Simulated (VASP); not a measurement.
LiH3SO5, 40 atoms in the cell. Symmetry: Pna2_1, No. 33, orthorhombic system. Conventional cell: a = 8.778 Å, b = 9.130 Å, c = 5.280 Å, α = 90.00°, β = 90.00°, γ = 90.00°. Li (site symmetry 1) has 4 O at 1.90 to 1.95 Å within 2.5 Å. H (site symmetry 1) has 1 O at 0.84 Å within 1.1 Å. H (site symmetry 1) has 1 O at 0.83 Å within 1.1 Å. H (site symmetry 1) has 1 O at 0.84 Å within 1.1 Å. Within 1.9 Å of S (site symmetry 1) lie 4 O at 1.45 to 1.47 Å. Within 2.0 Å of O (site symmetry 1) lie 1 S at 1.46 Å and 1 Li at 1.91 Å. O (site symmetry 1) has 1 S at 1.47 Å and 1 Li at 1.90 Å within 2.0 Å. Within 2.1 Å of O (site symmetry 1) lie 1 S at 1.47 Å and 1 Li at 1.95 Å and 1 H at 2.06 Å. 

- Program: VASP 6.6.1
- Task: single point
- Functional: PBE
- Potentials or basis: VASP PAW PBE potentials, release 64 (Li_sv, H, S, O)
- Cutoff: 520 eV
- k mesh: 3 × 3 × 5
- Occupations: fermi-dirac, width 0.02 eV
- Spin: no spin polarisation
- Dipole correction: no
- Further INCAR settings: LREAL = Auto; ALGO = Normal; EDIFF = 1e-07; NBANDS = 110

Potentials or basis: VASP PAW PBE potentials, release 64 (Li_sv, H, S, O).

The run is started by

```console
$ cat potpaw_PBE.64/Li_sv/POTCAR potpaw_PBE.64/H/POTCAR potpaw_PBE.64/S/POTCAR potpaw_PBE.64/O/POTCAR > POTCAR
$ mpirun -np 1 vasp_std > vasp.out
```

Hardware: 1 × NVIDIA H100 80GB with 1 thread of AMD EPYC 7R13 Processor (Zen 3), with other jobs on the host.

Task: How long does it take, and how much memory?

Result: Run time: 2.5 min on 1 × NVIDIA H100 80GB with 1 thread of AMD EPYC 7R13 Processor (Zen 3), on a shared host, peak memory 1.7 GiB. Counts: scf iterations 17, k points 12.
